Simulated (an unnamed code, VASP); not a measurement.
## Two plane-wave programs on GaP

```
Ga P
1.0
    -0.01700    2.70924    2.72624
     2.70924   -0.01700    2.72624
     2.69224    2.69224    0.00000
Ga P
1 1
Direct
  0.00000 0.00000 0.00000
  0.25000 0.25000 0.25000
```

Change from the starting cell: strained cell.

Alike in both runs: task relaxation of the atoms; functional PBEsol; k mesh 8 × 8 × 8; occupations gaussian, width 0.02 eV; no spin polarisation.

|  | VASP | unnamed code |
| --- | --- | --- |
| version | VASP 6.6.1 | unnamed code |
| potentials or method | VASP PAW PBE potentials, release 64 (Ga_d, P), cutoff 450 eV | scalar-relativistic, plane waves, PAW |
| valence electrons in the cell | 18 | 18 |

```csv
,VASP,unnamed code,unnamed code less VASP
"gap on the k mesh at the Fermi level, each at its own relaxed structure (eV)",1.41,1.41,-0.003
```

VASP's potentials were made for PBE, not for PBEsol, and the unnamed code warns of the same on its side. The unnamed code's warnings: stress scf threshold loose.

Cost of the runs:

|  | VASP | unnamed code |
| --- | --- | --- |
| wall time | not given | 11 s |
| run on | 1 core | 4 threads |
| processor | Intel Xeon 8259CL | Arm Neoverse N1 |
| launch command | `mpirun -np 1 vasp_std > vasp.out` | `dft run input.yaml --threads 4 --pin off --max-ram 10240MiB --backend cpu --events-out ev --progress --plain --runs-dir out` |

Each time is that of a single run on a host shared with other jobs, which can slow it. The unnamed code's time covers its whole relaxation, of 4 steps. The unnamed code was a development build.
